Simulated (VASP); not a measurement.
# TiB2 (AlB2 type) (P6/mmm) in VASP: further runs, part 2 of 2

VASP 6.6.1. The steps go on from the part before.

### Step 3. Single point, LDA

This run uses another cell than the first one, of 8.18 Å³/atom.

Input file POSCAR:

```
TiB2
1.0
    2.9940361947      0.0000000000      0.0000000000
   -1.4970180973      2.5929114045      0.0000000000
    0.0000000000      0.0000000000      3.1596046319
Ti B
1 2
Direct
    0.0000000000      0.0000000000      0.0000000000
    0.3333333333      0.6666666667      0.5000000000
    0.6666666667      0.3333333333      0.5000000000
```

Input file INCAR.step1:

```
SYSTEM = TiB2
ALGO = Normal
EDIFF = 1E-7
ENCUT = 520
GGA = CA
ISIF = 2
ISMEAR = -1
LASPH = .TRUE.
LCHARG = .TRUE.
LMAXMIX = 4
LREAL = .FALSE.
LWAVE = .FALSE.
NBANDS = 16
NELM = 100
PREC = Accurate
SIGMA = 0.1
```

Input file KPOINTS.step1:

```
k-points
0
G
  11 11 9
  0 0 0
```

Input file INCAR.step2:

```
SYSTEM = TiB2
ALGO = Normal
EDIFF = 1E-7
ENCUT = 520
GGA = CA
ICHARG = 11
ISIF = 2
ISMEAR = -5
LASPH = .TRUE.
LCHARG = .FALSE.
LMAXMIX = 4
LORBIT = 11
LREAL = .FALSE.
LWAVE = .FALSE.
NBANDS = 16
NEDOS = 1001
NELM = 100
PREC = Accurate
SIGMA = 0.1
```

Input file KPOINTS.step2:

```
k-points
0
G
  17 17 14
  0 0 0
```

Potentials or basis: VASP PAW LDA potentials, release 64 (Ti_sv, B).

Launch:

```console
$ cat potpaw_LDA.64/Ti_sv/POTCAR potpaw_LDA.64/B/POTCAR > POTCAR
$ cp INCAR.step1 INCAR
$ cp KPOINTS.step1 KPOINTS
$ mpirun -np 1 vasp_std > vasp.out
$ cp INCAR.step2 INCAR
$ cp KPOINTS.step2 KPOINTS
$ mpirun -np 1 vasp_std > vasp.out
```

It took 91 s on 1 thread of Intel Xeon 8259CL, shared host; peak memory 0.22 GiB.

It converged, with:

```yaml
Valence_electrons_inside_the_program's_atomic_spheres: Ti 10.54; B 2.06
```

Levels at points of the mesh, in eV from the Fermi level:
```csv
k point,band 7,band 8,band 9,band 10,band 11,band 12
"(0.00, 0.00, 0.00)",-2.83,-2.27,-2.23,1.94,1.94,3.84
"(0.00, 0.00, 0.50)",-0.64,-0.64,-0.33,-0.33,0.37,0.37
```

Caveat: tetrahedron occupations give inexact forces and stress in metals.

### Step 4. Single point, LDA (8.18 Å³/atom)

This run uses another cell than the first one, of 8.18 Å³/atom.

POSCAR is that of step 3.

Input file INCAR.step1:

```
  ALGO = Normal
  EDIFF = 1E-7
  ENCUT = 520
  GGA = CA
  ISIF = 2
  ISMEAR = -1
  LASPH = T
  LCHARG = T
  LMAXMIX = 4
  LREAL = F
  LWAVE = F
  NBANDS = 16
  NELM = 100
  PREC = Accurate
  SIGMA = 0.1
```

Input file KPOINTS.step1:

```
k-points
0
Gamma
  11 11 9
```

Input file INCAR.step2:

```
  ALGO = Normal
  EDIFF = 1E-7
  ENCUT = 520
  GGA = CA
  ICHARG = 11
  ISIF = 2
  ISMEAR = -5
  LASPH = T
  LCHARG = F
  LMAXMIX = 4
  LORBIT = 10
  LREAL = F
  LWAVE = F
  NBANDS = 16
  NEDOS = 1001
  NELM = 100
  PREC = Accurate
  SIGMA = 0.1
```

Input file KPOINTS.step2:

```
k-points
0
Gamma
  17 17 14
```

Potentials or basis: VASP PAW LDA potentials, release 64 (Ti_sv, B).

Launch:

```console
$ cat potpaw_LDA.64/Ti_sv/POTCAR potpaw_LDA.64/B/POTCAR > POTCAR
$ cp INCAR.step1 INCAR
$ cp KPOINTS.step1 KPOINTS
$ mpirun -np 1 vasp_std > vasp.out
$ cp INCAR.step2 INCAR
$ cp KPOINTS.step2 KPOINTS
$ mpirun -np 1 vasp_std > vasp.out
```

OUTCAR:

```text
EDIFF = 1E-7
   ENCUT = 520
   GGA = CA
   ICHARG = 11
   ISIF = 2
   ISMEAR = -5
   LASPH = T
   LORBIT = 10
   LREAL = F
   NELM = 100
   PREC = Accurate

 ion  position               nearest neighbor table
   1  0.000  0.000  0.000-   2 2.34   3 2.34   2 2.34   3 2.34   3 2.34   3 2.34   2 2.34   2 2.34
                             3 2.34   3 2.34   2 2.34   2 2.34
   2  0.333  0.667  0.500-   3 1.73   3 1.73   3 1.73   1 2.34   1 2.34   1 2.34   1 2.34   1 2.34
                             1 2.34
   3  0.667  0.333  0.500-   2 1.73   2 1.73   2 1.73   1 2.34   1 2.34   1 2.34   1 2.34   1 2.34
                             1 2.34

  LATTYP: Found a hexagonal cell.
 ALAT       =     2.9940361947
 C/A-ratio  =     1.0552994107

  Lattice vectors:
[... 655 lines left out ...]
  in kB        8.8305035      8.8305035      7.6047380      0.0000000     -0.0000000      0.0000000
  external PRESSURE =       8.4219150 kB  Pullay stress =       0.0000000 kB

 VOLUME and BASIS-vectors are now :
 -----------------------------------------------------------------------------
  energy-cutoff  :      520.00
  volume of cell :       24.53
      direct lattice vectors                 reciprocal lattice vectors
     2.994036195  0.000000000  0.000000000     0.333997298  0.192833430  0.000000000
    -1.497018097  2.592911405  0.000000000     0.000000000  0.385666860  0.000000000
     0.000000000  0.000000000  3.159604632     0.000000000  0.000000000  0.316495295

 POSITION                                       TOTAL-FORCE (eV/Angst)
 -----------------------------------------------------------------------------------
      0.00000      0.00000      0.00000        -0.000000      0.000000      0.000000
     -0.00000      1.72861      1.57980         0.000000     -0.000000      0.000000
      1.49702      0.86430      1.57980        -0.000000      0.000000      0.000000
 -----------------------------------------------------------------------------------
    total drift:                               -0.000000      0.000000     -0.000000

  FREE ENERGIE OF THE ION-ELECTRON SYSTEM (eV)
  ---------------------------------------------------
  free  energy   TOTEN  =       -26.9207524762 eV

  energy  without entropy=      -26.9207524762  energy(sigma->0) =      -26.92075248

 total charge

# of ion       s       p       d       tot
------------------------------------------
    1        2.188   6.235   2.117  10.540
    2        0.693   1.372   0.000   2.065
    3        0.693   1.372   0.000   2.065
--------------------------------------------------
tot          3.574   8.979   2.117  14.670
```

Run time: 99 s. Hardware: 1 thread of Intel Xeon 8259CL, shared host; peak memory 0.22 GiB.

What came out:

| Quantity | Value |
| --- | --- |
| Valence electrons inside the program's atomic spheres | Ti 10.54; B 2.06 |

Caveat: tetrahedron occupations give inexact forces and stress in metals.
